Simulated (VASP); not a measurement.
Set up this calculation in VASP 6.6.1, as the native input.

* Task: single point
* Functional: r2SCAN
* Potentials or basis: VASP PAW PBE potentials, release 64 (Co, Ru_pv)
* Cutoff: 660 eV
* k mesh: 4 × 4 × 4
* Occupations: gaussian, width 0.1 eV
* Spin: no spin polarisation
* Dipole correction: no
* Further INCAR settings: ALGO = Normal; EDIFF = 1e-06; NBANDS = 46

Crystal: CoRu2.

```
Co Ru
1.0
     0.00000    4.93217    4.93217
     4.93217    0.00000    4.93217
     4.93217    4.93217    0.00000
Co Ru
2 4
Cartesian
  4.9322 4.9322 4.9322
  7.3983 7.3983 7.3983
  6.1652 6.1652 6.1652
  6.1652 3.6991 3.6991
  3.6991 3.6991 6.1652
  3.6991 6.1652 3.6991
```

The input as run:

POSCAR

```
CoRu2
1.0
    0.0000000000      4.9321697765      4.9321697765
    4.9321697765      0.0000000000      4.9321697765
    4.9321697765      4.9321697765      0.0000000000
Co Ru
2 4
Direct
    0.5000000000      0.5000000000      0.5000000000
    0.7500000000      0.7500000000      0.7500000000
    0.6250000000      0.6250000000      0.6250000000
    0.1250000000      0.6250000000      0.6250000000
    0.6250000000      0.6250000000      0.1250000000
    0.6250000000      0.1250000000      0.6250000000
```

INCAR.step1

```
PREC     = Accurate       # precision mode
ENCUT    = 660            # plane-wave cutoff, eV
ISMEAR   = 0              # smearing method
SIGMA    = 0.1            # smearing width, eV
LREAL    = F              # projectors in reciprocal space
LASPH    = T              # aspherical terms in the spheres
NELM     = 120            # most SCF steps
NBANDS   = 46             # bands
GGA      = PE             # functional
ALGO     = Normal         # electronic algorithm
EDIFF    = 1E-5           # SCF threshold, eV
LWAVE    = T              # write WAVECAR
LCHARG   = F              # write CHGCAR
GGA_COMPAT= F
```

INCAR.step2

```
PREC     = Accurate       # precision mode
ENCUT    = 660            # plane-wave cutoff, eV
EDIFF    = 1E-6           # SCF threshold, eV
ISMEAR   = 0              # smearing method
SIGMA    = 0.1            # smearing width, eV
LREAL    = F              # projectors in reciprocal space
LASPH    = T              # aspherical terms in the spheres
NELM     = 120            # most SCF steps
ALGO     = Normal         # electronic algorithm
ISIF     = 2              # what is computed and relaxed
LWAVE    = F              # write WAVECAR
LCHARG   = F              # write CHGCAR
METAGGA  = R2SCAN         # meta-GGA
LMIXTAU  = T            
NBANDS   = 46             # bands
ISTART   = 1            
GGA_COMPAT= F
```

KPOINTS

```
regular mesh
0
Gamma
  4 4 4
```

Potentials or basis: VASP PAW PBE potentials, release 64 (Co, Ru_pv).

The run is started by

```bash
$ cat potpaw_PBE.64/Co/POTCAR potpaw_PBE.64/Ru_pv/POTCAR > POTCAR
$ cp INCAR.step1 INCAR
$ mpirun -np 1 vasp_std > vasp.out
$ cp INCAR.step2 INCAR
$ mpirun -np 1 vasp_std > vasp.out
```

Results of the run:

- Pressure: 0.5 GPa
- Band gap on the k mesh: zero (bands 37 and 38 overlap by 0.37 eV)

Caveat: the PAW data sets were made with another functional, which shifts forces and pressure a little; the run has no spin polarisation.

It took 17 min on 1 thread of Oxide Virtual Turin-like Processor, on a shared host, peak memory 0.54 GiB.
